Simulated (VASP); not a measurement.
# Si2Bi2S (P-3m1) in VASP: a series of runs

Runs on Si2Bi2S. Level: PBE. Tasks: single point.

All numbers are computed with VASP 6.6.1; they aren't measurements. Logs are shortened: lines on timing, memory, paths and dates and some standing lists are left out, and cuts for length are marked.

**1. The cell of the first run**

It takes space group P-3m1 (No. 164, trigonal). The conventional cell has a = 3.785 Å, b = 3.785 Å, c = 9.501 Å, α = 90.00°, β = 90.00°, γ = 120.00°. Si (site symmetry 3m) has 3 Si at 2.43 Å and 4 Bi at 3.11 to 3.27 Å within 3.3 Å. Bi (site symmetry 3m) has 3 S at 2.97 Å and 4 Si at 3.11 to 3.27 Å and 6 Bi at 3.79 Å within 3.9 Å. S (site symmetry -3m) has 6 Bi at 2.97 Å and 6 S at 3.79 Å within 3.9 Å.

The cell was generated, and may not be a known phase.

**2. Single point, PBE**

File INCAR:

```
SYSTEM = Si2Bi2S
PREC = Accurate
ENCUT = 520
EDIFF = 1E-6
ISMEAR = 0
SIGMA = 0.1
LREAL = .False.
LASPH = .True.
NELM = 60
ALGO = Normal
ISIF = 2
LWAVE = .False.
LCHARG = .False.
GGA = PE
NBANDS = 30
```

File KPOINTS:

```
Automatic mesh
0
Gamma
  6 6 4
  0 0 0
```

File POSCAR:

```
Si2Bi2S
1.0
    3.7853939392     -0.0000000024      0.0000000000
   -1.8926969675      3.2782473159      0.0000000000
    0.0000000000      0.0000000000      9.5013998253
Si Bi S
2 2 1
Direct
    0.6666666667      0.3333333333      0.4441087923
    0.3333333333      0.6666666667      0.5558912077
    0.6666666667      0.3333333333      0.7881735169
    0.3333333333      0.6666666667      0.2118264831
    0.0000000000      0.0000000000      0.0000000000
```

Potentials or basis: VASP PAW PBE potentials, release 64 (Si, Bi_d, S).

Launch:

```sh
$ cat potpaw_PBE.64/Si/POTCAR potpaw_PBE.64/Bi_d/POTCAR potpaw_PBE.64/S/POTCAR > POTCAR
$ mpirun -np 1 vasp_std > vasp.out
```

OUTCAR:

```text
SYSTEM = Si2Bi2S
   PREC = Accurate
   ENCUT = 520
   EDIFF = 1E-6
   ISMEAR = 0
   LREAL = .False.
   LASPH = .True.
   NELM = 60
   ISIF = 2
   GGA = PE

 ion  position               nearest neighbor table
   1  0.667  0.333  0.444-   2 2.43   2 2.43   2 2.43   4 3.11   4 3.11   4 3.11   3 3.27
   2  0.333  0.667  0.556-   1 2.43   1 2.43   1 2.43   3 3.11   3 3.11   3 3.11   4 3.27
   3  0.667  0.333  0.788-   5 2.97   5 2.97   5 2.97   2 3.11   2 3.11   2 3.11   1 3.27
   4  0.333  0.667  0.212-   5 2.97   5 2.97   5 2.97   1 3.11   1 3.11   1 3.11   2 3.27
   5  0.000  0.000  0.000-   3 2.97   4 2.97   3 2.97   4 2.97   3 2.97   4 2.97

  LATTYP: Found a hexagonal cell.
 ALAT       =     3.7853939392
 C/A-ratio  =     2.5100161246

  Lattice vectors:

 A1 = (   3.7853939392,  -0.0000000024,   0.0000000000)
 A2 = (  -1.8926969675,   3.2782473159,   0.0000000000)
 A3 = (   0.0000000000,   0.0000000000,   9.5013998253)

Analysis of symmetry for initial positions (statically):
=====================================================================
 Subroutine PRICEL returns:
 Original cell was already a primitive cell.

 Routine SETGRP: Setting up the symmetry group for a
 hexagonal supercell.

 Subroutine GETGRP returns: Found 12 space group operations
 (whereof 12 operations were pure point group operations)
 out of a pool of 24 trial point group operations.

The static configuration has the point symmetry D_3d.

Analysis of symmetry for dynamics (positions and initial velocities):
=====================================================================
 Subroutine PRICEL returns:
 Original cell was already a primitive cell.

 Routine SETGRP: Setting up the symmetry group for a
 hexagonal supercell.

 Subroutine GETGRP returns: Found 12 space group operations
 (whereof 12 operations were pure point group operations)
 out of a pool of 24 trial point group operations.

The dynamic configuration has the point symmetry D_3d.

 Subroutine INISYM returns: Found 12 space group operations
 (whereof 12 operations are pure point group operations),
 and found     1 'primitive' translations

----------------------------------------------------------------------------------------

                                     Primitive cell

  volume of cell :     117.9072

  direct lattice vectors                    reciprocal lattice vectors
     3.785393939 -0.000000002  0.000000000     0.264173298  0.152520524  0.000000000
    -1.892696968  3.278247316  0.000000000     0.000000000  0.305041049  0.000000000
     0.000000000  0.000000000  9.501399825     0.000000000  0.000000000  0.105247650

  length of vectors
     3.785393939  3.785393939  9.501399825     0.305041049  0.305041049  0.105247650

  position of ions in fractional coordinates (direct lattice)
     0.666666667  0.333333333  0.444108792
     0.333333333  0.666666667  0.555891208
     0.666666667  0.333333333  0.788173517
     0.333333333  0.666666667  0.211826483
     0.000000000  0.000000000  0.000000000

  ion indices of the primitive-cell ions
   primitive index   ion index
                 1           1
                 2           2
                 3           3
                 4           4
                 5           5

----------------------------------------------------------------------------------------

 KPOINTS: Automatic mesh

Automatic generation of k-mesh.
 Grid dimensions read from file:
 generate k-points for:    6    6    4

 Generating k-lattice:

  Cartesian coordinates                     Fractional coordinates (reciprocal lattice)
     0.044028883  0.025420087  0.000000000     0.166666667  0.000000000  0.000000000
     0.000000000  0.050840175  0.000000000    -0.000000000  0.166666667  0.000000000
     0.000000000  0.000000000  0.026311912     0.000000000  0.000000000  0.250000000

  Length of vectors
     0.050840175  0.050840175  0.026311912

  Shift w.r.t. Gamma in fractional coordinates (k-lattice)
     0.000000000  0.000000000  0.000000000

 Subroutine IBZKPT returns following result:
 ===========================================

 Found     24 irreducible k-points:

 Following reciprocal coordinates:
            Coordinates               Weight
  0.000000  0.000000  0.000000      1.000000
  0.166667  0.000000  0.000000      6.000000
  0.333333  0.000000  0.000000      6.000000
  0.500000  0.000000  0.000000      3.000000
  0.166667  0.166667  0.000000      6.000000
  0.333333  0.166667  0.000000     12.000000
[... 16 lines left out ...]
  0.333333  0.166667  0.500000     12.000000
  0.333333  0.333333  0.500000      2.000000
   k-points           NKPTS =     24   k-points in BZ     NKDIM =     24   number of bands    NBANDS=     30
   number of dos      NEDOS =    301   number of ions     NIONS =      5
   total plane-waves  NPLWV =  56448
   dimension x,y,z NGX =    28 NGY =   28 NGZ =   72
   dimension x,y,z NGXF=    56 NGYF=   56 NGZF=  144
   ions per type =               2   2   1
   NGX,Y,Z   is equivalent  to a cutoff of  12.30, 12.30, 12.60 a.u.
   NGXF,Y,Z  is equivalent  to a cutoff of  24.59, 24.59, 25.20 a.u.
 SYSTEM =  Si2Bi2S
   PREC   = accura    normal or accurate (medium, high low for compatibility)
   ISTART =      0    job   : 0-new  1-cont  2-samecut
   ICHARG =      2    charge: 1-file 2-atom 10-const
   ISPIN  =      1    spin polarized calculation?
   LNONCOLLINEAR =      F non collinear calculations
   LSORBIT =      F    spin-orbit coupling
   LASPH  =      T    aspherical Exc in radial PAW
   ENCUT  =  520.0 eV  38.22 Ry    6.18 a.u.   7.04  7.04 17.67*2*pi/ulx,y,z
   NELM   =     60;   NELMIN=  2; NELMDL= -5     # of ELM steps
   EDIFF  = 0.1E-05   stopping-criterion for ELM
   LREAL  =      F    real-space projection
   EDIFFG = 0.1E-04   stopping-criterion for IOM
   NSW    =      0    number of steps for IOM
   IBRION =     -1    ionic relax: 0-MD 1-quasi-New 2-CG
   NFREE  =      0    steps in history (QN), initial steepest desc. (CG)
   ISIF   =      2    stress and relaxation
   ISYM   =      2    0-nonsym 1-usesym 2-fastsym
   POTIM  = 0.5000    time-step for ionic-motion
   TEBEG  =    0.0;   TEEND  =   0.0 temperature during run
   PSTRESS=    0.0 pullay stress
   NELECT =      44.0000    total number of electrons
   NUPDOWN=      -1.0000    fix difference up-down
   EMIN   =  10.00;   EMAX   =-10.00  energy-range for DOS
   EFERMI =   0.00;   METHOD = LEGACY
   ISMEAR =     0;   SIGMA  =   0.10  broadening in eV -4-tet -1-fermi 0-gaus
   EFERMI_NEDOS =   21; number of points for ismear=-14 and -15
   IALGO  =     38    algorithm
   IMIX   =      4    mixing-type and parameters
     AMIX     =   0.40;   BMIX     =  1.00
     AMIX_MAG =   1.60;   BMIX_MAG =  1.00
  volume/ion in A,a.u.               =      23.58       159.14
  Fermi-wavevector in a.u.,A,eV,Ry     =   1.178634  2.227295 18.900912  1.389178
  Thomas-Fermi vector in A             =   2.314959
   LORBIT       =      0    0 simple, 1 ext, 2 COOP (PROOUT), +10 PAW based schemes
   GGA     = PE    functional components
   LHFCALC =     F    Hartree Fock is set to
   AEXX    =    0.0000 exact exchange contribution
   IVDW    =     0    specifies the selected vdW correction
   LEPSILON=     F    determine dielectric tensor
   LRPA    =     F    only Hartree local field effects (RPA)
 non-spin polarized calculation
 Gauss-broadening in eV      SIGMA  =   0.10
  energy-cutoff  :      520.00
  volume of cell :      117.91
 maximum number of plane-waves:      3193
   NGX = 15   NGY = 15   NGZ = 35

 number of electron      43.9999997 magnetization

 Free energy of the ion-electron system (eV)
  ---------------------------------------------------
  ext. energy  EPLUGINS =         0.00000000
  ---------------------------------------------------
  free energy    TOTEN  =       -21.88487180 eV

  energy without entropy =      -21.88000074  energy(sigma->0) =      -21.88243627

 E-fermi :   7.4656     XC(G=0): -10.1289

 val. band max:        7.3563457607   @ k =   0.1667   0.1667   0.2500
 cond. band min:       7.4759708467   @ k =   0.5000   0.0000   0.0000
 fundamental gap:      0.1196250859
 Fermi energy:         7.4655832338

 k-point     1 :       0.0000    0.0000    0.0000
  band No.  band energies     occupation
      1     -15.9199      2.00000
      2     -15.9146      2.00000
      3     -15.8866      2.00000
      4     -15.8866      2.00000
      5     -15.8859      2.00000
      6     -15.8859      2.00000
[... 22 lines left out ...]
     29      10.4657      0.00000
     30      12.3073      0.00000

 k-point     2 :       0.1667    0.0000    0.0000
  band No.  band energies     occupation
      1     -15.9126      2.00000
      2     -15.9085      2.00000
      3     -15.8869      2.00000
      4     -15.8858      2.00000
      5     -15.8762      2.00000
      6     -15.8744      2.00000
[... 22 lines left out ...]
     29      11.6204      0.00000
     30      12.3526      0.00000

 k-point     3 :       0.3333    0.0000    0.0000
  band No.  band energies     occupation
      1     -15.9120      2.00000
      2     -15.9113      2.00000
      3     -15.8971      2.00000
      4     -15.8902      2.00000
      5     -15.8750      2.00000
      6     -15.8721      2.00000
[... 22 lines left out ...]
     29      12.0889      0.00000
     30      12.5559      0.00000

 k-point     4 :       0.5000    0.0000    0.0000
  band No.  band energies     occupation
      1     -15.9171      2.00000
      2     -15.9151      2.00000
      3     -15.9055      2.00000
      4     -15.8976      2.00000
      5     -15.8772      2.00000
      6     -15.8727      2.00000
[... 616 lines left out ...]
     29      11.6894      0.00000
     30      12.9524      0.00000

 k-point    23 :       0.3333    0.1667    0.5000
  band No.  band energies     occupation
      1     -15.9036      2.00000
      2     -15.9003      2.00000
      3     -15.8973      2.00000
      4     -15.8915      2.00000
      5     -15.8813      2.00000
      6     -15.8777      2.00000
[... 22 lines left out ...]
     29      12.2034      0.00000
     30      13.0454      0.00000

 k-point    24 :       0.3333    0.3333    0.5000
  band No.  band energies     occupation
      1     -15.8985      2.00000
      2     -15.8911      2.00000
      3     -15.8911      2.00000
      4     -15.8882      2.00000
      5     -15.8773      2.00000
      6     -15.8773      2.00000
[... 22 lines left out ...]
     29      13.7093      0.00000
     30      13.8301      0.00000

------------------------ aborting loop because EDIFF is reached ----------------------------------------

  FORCE on cell =-STRESS in cart. coord.  units (eV):
  Direction    XX          YY          ZZ          XY          YZ          ZX
  --------------------------------------------------------------------------------------
  -------------------------------------------------------------------------------------
  Total       -0.0648010     -0.0648010     -0.0534302     -0.0000000     -0.0000000     -0.0000000
  in kB       -0.8805463     -0.8805463     -0.7260340     -0.0000000     -0.0000000     -0.0000000
  external PRESSURE =      -0.8290422 kB  Pullay stress =       0.0000000 kB

 VOLUME and BASIS-vectors are now :
 -----------------------------------------------------------------------------
  energy-cutoff  :      520.00
  volume of cell :      117.91
      direct lattice vectors                 reciprocal lattice vectors
     3.785393939 -0.000000002  0.000000000     0.264173298  0.152520524  0.000000000
    -1.892696968  3.278247316  0.000000000     0.000000000  0.305041049  0.000000000
     0.000000000  0.000000000  9.501399825     0.000000000  0.000000000  0.105247650

 POSITION                                       TOTAL-FORCE (eV/Angst)
 -----------------------------------------------------------------------------------
      1.89270      1.09275      4.21966        -0.000000     -0.000000      0.000133
      0.00000      2.18550      5.28174        -0.000000      0.000000     -0.000133
      1.89270      1.09275      7.48875         0.000000      0.000000     -0.000881
      0.00000      2.18550      2.01265        -0.000000     -0.000000      0.000881
      0.00000      0.00000      0.00000        -0.000000      0.000000      0.000000
 -----------------------------------------------------------------------------------
    total drift:                                0.000000      0.000000      0.000000

  FREE ENERGIE OF THE ION-ELECTRON SYSTEM (eV)
  ---------------------------------------------------
  free  energy   TOTEN  =       -21.8848717981 eV

  energy  without entropy=      -21.8800007399  energy(sigma->0) =      -21.88243627
```

Run time: 2.4 min. Hardware: 1 thread of Intel Xeon 8259CL, shared host; peak memory 0.27 GiB.

Results:

| Item | Value |
| --- | --- |
| Free energy | -21.8849 eV |
| Pressure | -0.1 GPa |
| Band gap on the k mesh | zero (bands 22 and 23 overlap by 2.21 eV) |

Levels at points of the mesh, in eV from the Fermi level:
```tsv
k point	band 18	band 19	band 20	band 21	band 22	band 23	band 24	band 25	band 26	band 27
(0.00, 0.00, 0.00)	-1.33	-0.83	-0.83	-0.64	1.56	2.37	2.37	2.50	2.50	2.83
(0.50, 0.00, 0.00)	-3.79	-3.16	-2.21	-2.15	-1.97	0.01	0.51	1.79	2.50	2.55
(0.00, 0.00, 0.50)	-1.96	-0.77	-0.77	1.01	1.04	1.77	1.77	2.81	2.81	3.12
(0.50, 0.00, 0.50)	-4.21	-3.01	-2.53	-1.77	-0.27	0.20	1.05	1.21	1.24	1.35
```

Caveat: spin-orbit coupling is left out, which moves the levels of the heavy elements.

(Continued in part 2 of 2.)

The gap in the log of VASP goes by the Fermi energy; the results here count the filled bands.